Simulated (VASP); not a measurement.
# ZnO (I4cm) in VASP: relaxation of cell and atoms with PBE

Aim: the relaxation of cell and atoms of ZnO with PBE.

Everything below comes from runs of VASP 6.6.1. Logs are shortened: lines on timing, memory, paths and dates and some standing lists are left out, and cuts for length are marked.

## Step 1: The cell of the first run

It takes space group I4cm (No. 108, tetragonal). The conventional cell has a = 6.463 Å, b = 6.463 Å, c = 5.286 Å, α = 90.00°, β = 90.00°, γ = 90.00°. Zn (site symmetry m) has 4 O at 1.93 to 2.05 Å within 2.6 Å. Within 2.6 Å of O (site symmetry m) lie 4 Zn at 1.93 to 2.05 Å.

The cell was generated, and may not be a known phase.

## Step 2: Relaxation of cell and atoms, PBE

The input, INCAR:

```
SYSTEM = ZnO
PREC = Accurate
ENCUT = 600
EDIFF = 1E-6
ISMEAR = 0
SIGMA = 0.02
LREAL = .False.
LASPH = .True.
NELM = 60
ALGO = Normal
ISIF = 3
LWAVE = .False.
LCHARG = .False.
GGA = PE
IBRION = 2
NSW = 100
EDIFFG = -0.01
```

The input, KPOINTS:

```
Automatic mesh
0
Gamma
  8 8 8
  0 0 0
```

The input, POSCAR:

```
ZnO
1.0
   -3.2312782000      3.2312782000      2.6430731000
    3.2312782000     -3.2312782000      2.6430731000
    3.2312782000      3.2312782000     -2.6430731000
Zn O
4 4
Direct
    0.4104440000      0.9104440000      0.1983980000
    0.7120460000      0.2120460000      0.8016020000
    0.9104440000      0.7120460000      0.5000000000
    0.2120460000      0.4104440000      0.5000000000
    0.2886885000      0.0895835000      0.5000000000
    0.5895835000      0.7886885000      0.5000000000
    0.7886885000      0.2886885000      0.1991050000
    0.0895835000      0.5895835000      0.8008950000
```

Potentials or basis: VASP PAW PBE potentials, release 64 (Zn, O).

Run with:

```console
cat potpaw_PBE.64/Zn/POTCAR potpaw_PBE.64/O/POTCAR > POTCAR
mpirun -np 1 vasp_std > vasp.out
```

OUTCAR:

```text
SYSTEM = ZnO
   PREC = Accurate
   ENCUT = 600
   EDIFF = 1E-6
   ISMEAR = 0
   LREAL = .False.
   LASPH = .True.
   NELM = 60
   ISIF = 3
   GGA = PE
   IBRION = 2
   NSW = 100
   EDIFFG = -0.01

 ion  position               nearest neighbor table
   1  0.410  0.910  0.198-   8 1.93   7 2.00   5 2.05   6 2.05   2 2.76
   2  0.712  0.212  0.802-   7 1.93   8 2.00   5 2.05   6 2.05   1 2.76
   3  0.910  0.712  0.500-   6 1.93   5 2.00   8 2.05   7 2.05   4 2.76
   4  0.212  0.410  0.500-   5 1.93   6 2.00   8 2.05   7 2.05   3 2.76
   5  0.289  0.090  0.500-   4 1.93   3 2.00   1 2.05   2 2.05
   6  0.590  0.789  0.500-   3 1.93   4 2.00   1 2.05   2 2.05
   7  0.789  0.289  0.199-   2 1.93   1 2.00   3 2.05   4 2.05
   8  0.090  0.590  0.801-   1 1.93   2 2.00   3 2.05   4 2.05

  LATTYP: Found a body centered tetragonal cell.
 ALAT       =     6.4625564000
 C/A-ratio  =     0.8179651941

  Lattice vectors:

 A1 = (  -3.2312782000,   3.2312782000,   2.6430731000)
 A2 = (   3.2312782000,  -3.2312782000,   2.6430731000)
 A3 = (   3.2312782000,   3.2312782000,  -2.6430731000)

Analysis of symmetry for initial positions (statically):
=====================================================================
 Subroutine PRICEL returns:
 Original cell was already a primitive cell.

 Routine SETGRP: Setting up the symmetry group for a
 body centered tetragonal supercell.

 Subroutine GETGRP returns: Found  8 space group operations
 (whereof  4 operations were pure point group operations)
 out of a pool of 16 trial point group operations.

The static configuration has the point symmetry     .
 The point group associated with its full space group is C_4v.

Analysis of symmetry for dynamics (positions and initial velocities):
=====================================================================
 Subroutine PRICEL returns:
 Original cell was already a primitive cell.

 Routine SETGRP: Setting up the symmetry group for a
 body centered tetragonal supercell.

 Subroutine GETGRP returns: Found  8 space group operations
 (whereof  4 operations were pure point group operations)
 out of a pool of 16 trial point group operations.

The dynamic configuration has the point symmetry C_4v.
 The point group associated with its full space group is C_4v.

 Subroutine INISYM returns: Found  8 space group operations
 (whereof  4 operations are pure point group operations),
 and found     1 'primitive' translations

----------------------------------------------------------------------------------------

                                     Primitive cell

  volume of cell :     110.3870

  direct lattice vectors                    reciprocal lattice vectors
    -3.231278200  3.231278200  2.643073100     0.000000000  0.154737528  0.189173731
     3.231278200 -3.231278200  2.643073100     0.154737528  0.000000000  0.189173731
     3.231278200  3.231278200 -2.643073100     0.154737528  0.154737528  0.000000000

  length of vectors
     5.279029553  5.279029553  5.279029553     0.244398042  0.244398042  0.218831910

  position of ions in fractional coordinates (direct lattice)
     0.410444000  0.910444000  0.198398000
     0.712046000  0.212046000  0.801602000
     0.910444000  0.712046000  0.500000000
     0.212046000  0.410444000  0.500000000
     0.288688500  0.089583500  0.500000000
     0.589583500  0.788688500  0.500000000
     0.788688500  0.288688500  0.199105000
     0.089583500  0.589583500  0.800895000

  ion indices of the primitive-cell ions
   primitive index   ion index
                 1           1
                 2           2
                 3           3
                 4           4
                 5           5
                 6           6
                 7           7
                 8           8

----------------------------------------------------------------------------------------

 KPOINTS: Automatic mesh

Automatic generation of k-mesh.
 Grid dimensions read from file:
 generate k-points for:    8    8    8

 Generating k-lattice:

  Cartesian coordinates                     Fractional coordinates (reciprocal lattice)
     0.000000000  0.019342191  0.023646716     0.125000000  0.000000000  0.000000000
     0.019342191  0.000000000  0.023646716     0.000000000  0.125000000  0.000000000
     0.019342191  0.019342191  0.000000000     0.000000000  0.000000000  0.125000000

  Length of vectors
     0.030549755  0.030549755  0.027353989

  Shift w.r.t. Gamma in fractional coordinates (k-lattice)
     0.000000000  0.000000000  0.000000000

 Subroutine IBZKPT returns following result:
 ===========================================

 Found     59 irreducible k-points:

 Following reciprocal coordinates:
            Coordinates               Weight
  0.000000  0.000000  0.000000      1.000000
  0.125000  0.000000  0.000000      8.000000
  0.250000  0.000000  0.000000      8.000000
  0.375000 -0.000000  0.000000      8.000000
  0.500000  0.000000  0.000000      4.000000
  0.125000  0.125000  0.000000      8.000000
[... 16 lines left out ...]
  0.250000  0.125000  0.125000     16.000000
  0.375000  0.125000  0.125000      8.000000
 [... further k-points ...]
   k-points           NKPTS =     59   k-points in BZ     NKDIM =     59   number of bands    NBANDS=     43
   number of dos      NEDOS =    301   number of ions     NIONS =      8
   total plane-waves  NPLWV =  74088
   dimension x,y,z NGX =    42 NGY =   42 NGZ =   42
   dimension x,y,z NGXF=    84 NGYF=   84 NGZF=   84
   ions per type =               4   4
   NGX,Y,Z   is equivalent  to a cutoff of  13.23, 13.23, 13.23 a.u.
   NGXF,Y,Z  is equivalent  to a cutoff of  26.45, 26.45, 26.45 a.u.
 SYSTEM =  ZnO
   PREC   = accura    normal or accurate (medium, high low for compatibility)
   ISTART =      0    job   : 0-new  1-cont  2-samecut
   ICHARG =      2    charge: 1-file 2-atom 10-const
   ISPIN  =      1    spin polarized calculation?
   LNONCOLLINEAR =      F non collinear calculations
   LSORBIT =      F    spin-orbit coupling
   LASPH  =      T    aspherical Exc in radial PAW
   ENCUT  =  600.0 eV  44.10 Ry    6.64 a.u.  10.54 10.54 10.54*2*pi/ulx,y,z
   NELM   =     60;   NELMIN=  2; NELMDL= -5     # of ELM steps
   EDIFF  = 0.1E-05   stopping-criterion for ELM
   LREAL  =      F    real-space projection
   EDIFFG = -.1E-01   stopping-criterion for IOM
   NSW    =    100    number of steps for IOM
   IBRION =      2    ionic relax: 0-MD 1-quasi-New 2-CG
   NFREE  =      1    steps in history (QN), initial steepest desc. (CG)
   ISIF   =      3    stress and relaxation
   ISYM   =      2    0-nonsym 1-usesym 2-fastsym
   POTIM  = 0.5000    time-step for ionic-motion
   TEBEG  =    0.0;   TEEND  =   0.0 temperature during run
   PSTRESS=    0.0 pullay stress
   NELECT =      72.0000    total number of electrons
   NUPDOWN=      -1.0000    fix difference up-down
   EMIN   =  10.00;   EMAX   =-10.00  energy-range for DOS
   EFERMI =   0.00;   METHOD = LEGACY
   ISMEAR =     0;   SIGMA  =   0.02  broadening in eV -4-tet -1-fermi 0-gaus
   EFERMI_NEDOS =   21; number of points for ismear=-14 and -15
   IALGO  =     38    algorithm
   IMIX   =      4    mixing-type and parameters
     AMIX     =   0.40;   BMIX     =  1.00
     AMIX_MAG =   1.60;   BMIX_MAG =  1.00
  volume/ion in A,a.u.               =      13.80        93.12
  Fermi-wavevector in a.u.,A,eV,Ry     =   1.419754  2.682946 27.425275  2.015701
  Thomas-Fermi vector in A             =   2.540741
   LORBIT       =      0    0 simple, 1 ext, 2 COOP (PROOUT), +10 PAW based schemes
   GGA     = PE    functional components
   LHFCALC =     F    Hartree Fock is set to
   AEXX    =    0.0000 exact exchange contribution
   IVDW    =     0    specifies the selected vdW correction
   LEPSILON=     F    determine dielectric tensor
   LRPA    =     F    only Hartree local field effects (RPA)
 conjugate gradient relaxation of ions
 non-spin polarized calculation
 Gauss-broadening in eV      SIGMA  =   0.02
  energy-cutoff  :      600.00
  volume of cell :      110.39
 maximum number of plane-waves:      3707
   NGX = 21   NGY = 21   NGZ = 21

--------------------------------------- Ionic step        1  -------------------------------------------

 number of electron      72.0000017 magnetization

 Free energy of the ion-electron system (eV)
  ---------------------------------------------------
  ext. energy  EPLUGINS =         0.00000000
  ---------------------------------------------------
  free energy    TOTEN  =       -35.15685627 eV

  energy without entropy =      -35.15685627  energy(sigma->0) =      -35.15685627

------------------------ aborting loop because EDIFF is reached ----------------------------------------

  FORCE on cell =-STRESS in cart. coord.  units (eV):
  Direction    XX          YY          ZZ          XY          YZ          ZX
  --------------------------------------------------------------------------------------
  -------------------------------------------------------------------------------------
  Total        0.4681632      0.4681632      0.5006440      0.0000000      0.0000000      0.0000000
  in kB        6.7950078      6.7950078      7.2664406      0.0000000      0.0000000      0.0000000
  external PRESSURE =       6.9521520 kB  Pullay stress =       0.0000000 kB
[... 69 lines left out ...]
  energy  without entropy=      -35.1579230043  energy(sigma->0) =      -35.15792300

--------------------------------------- Ionic step        3  -------------------------------------------

 number of electron      72.0000017 magnetization

 Free energy of the ion-electron system (eV)
  ---------------------------------------------------
  ext. energy  EPLUGINS =         0.00000000
  ---------------------------------------------------
  free energy    TOTEN  =       -35.15823430 eV

  energy without entropy =      -35.15823430  energy(sigma->0) =      -35.15823430

 E-fermi :   0.2479     XC(G=0):  -9.8669

 val. band max:        0.1545747337   @ k =   0.0000   0.0000   0.0000
 cond. band min:       1.0673490364   @ k =   0.0000   0.0000   0.0000
 fundamental gap:      0.9127743028
 Fermi energy:         0.2479438834

 k-point     1 :       0.0000    0.0000    0.0000
  band No.  band energies     occupation
      1     -17.5558      2.00000
      2     -16.8388      2.00000
      3     -16.6063      2.00000
      4     -16.6063      2.00000
      5      -5.9450      2.00000
      6      -5.3855      2.00000
[... 1093 lines left out ...]
     42       8.1996      0.00000
     43       9.1532      0.00000

 [... further k-points ...]

------------------------ aborting loop because EDIFF is reached ----------------------------------------

  FORCE on cell =-STRESS in cart. coord.  units (eV):
  Direction    XX          YY          ZZ          XY          YZ          ZX
  --------------------------------------------------------------------------------------
  -------------------------------------------------------------------------------------
  Total       -0.0008260     -0.0008260     -0.0045913      0.0000000     -0.0000000      0.0000000
  in kB       -0.0119190     -0.0119190     -0.0662550      0.0000000     -0.0000000      0.0000000
  external PRESSURE =      -0.0300310 kB  Pullay stress =       0.0000000 kB
[... 23 lines left out ...]
  FREE ENERGIE OF THE ION-ELECTRON SYSTEM (eV)
  ---------------------------------------------------
  free  energy   TOTEN  =       -35.1582342995 eV

  energy  without entropy=      -35.1582342995  energy(sigma->0) =      -35.15823430

 reached required accuracy - stopping structural energy minimisation
```

Run time: 18 min. Hardware: 1 thread of Oxide Virtual Turin-like, shared host; peak memory 0.4 GiB.

Results:

| Item | Value |
| --- | --- |
| Free energy | -35.1582 eV |
| Relaxed volume | 13.88 Å³/atom |
| Relaxed cell | a = 5.289 Å, b = 5.289 Å, c = 5.289 Å, α = 104.52°, β = 104.52°, γ = 119.90° |
| Space group after relaxing (to 0.1 Å) | I4cm (No. 108) |
| Energy gained by relaxing | 0.2 meV/atom |
| Ionic steps | 3 |
| Pressure after relaxing | 0.0 GPa |
| Largest force after relaxing | 0.006 eV/Å |
| Band gap on the k mesh | 0.91 eV |

Forces on the atoms (eV/Å):
```
Zn   0.001  0.001  0.002
Zn  -0.001 -0.001  0.002
Zn  -0.001  0.001  0.002
Zn   0.001 -0.001  0.002
O   -0.004  0.004 -0.002
O    0.004 -0.004 -0.002
O    0.004  0.004 -0.002
O   -0.004 -0.004 -0.002
```

Step by step:
```tsv
step	energy change (eV)	largest force (eV/Å)	pressure (GPa)	volume (Å³)
1	0.0000	0.0194	0.70	110.39
2	-0.0011	0.0037	-0.30	111.35
3	-0.0014	0.0063	0.00	111.03
```

Final structure:
```yaml
crystal:
  lattice:
    - [-3.23737, 3.23737, 2.64840]
    - [3.23737, -3.23737, 2.64840]
    - [3.23737, 3.23737, -2.64840]
  atoms:
    - { symbol: Zn, position: [0.41047, 0.91047, 0.19846] }
    - { symbol: Zn, position: [0.71201, 0.21201, 0.80154] }
    - { symbol: Zn, position: [0.91047, 0.71201, 0.50000] }
    - { symbol: Zn, position: [0.21201, 0.41047, 0.50000] }
    - { symbol: O, position: [0.28876, 0.08952, 0.50000] }
    - { symbol: O, position: [0.58952, 0.78876, 0.50000] }
    - { symbol: O, position: [0.78876, 0.28876, 0.19924] }
    - { symbol: O, position: [0.08952, 0.58952, 0.80076] }
```

Levels at points of the mesh, in eV from the valence-band top:
```tsv
k point	band 32	band 33	band 34	band 35	band 36	band 37	band 38	band 39	band 40	band 41
(0.00, 0.00, 0.00)	-1.39	-1.01	-0.10	-0.10	0.00	0.91	7.05	7.72	7.72	7.83
(0.50, 0.00, 0.00)	-1.38	-1.12	-1.12	-0.80	-0.80	4.50	4.50	6.14	6.14	7.91
(0.50, 0.50, 0.00)	-1.54	-0.90	-0.75	-0.54	-0.38	3.52	4.40	7.22	7.26	7.58
(0.50, 0.50, 0.50)	-1.08	-1.08	-0.79	-0.79	-0.26	5.19	5.19	5.19	6.15	6.38
```

A k mesh can miss the band edges.
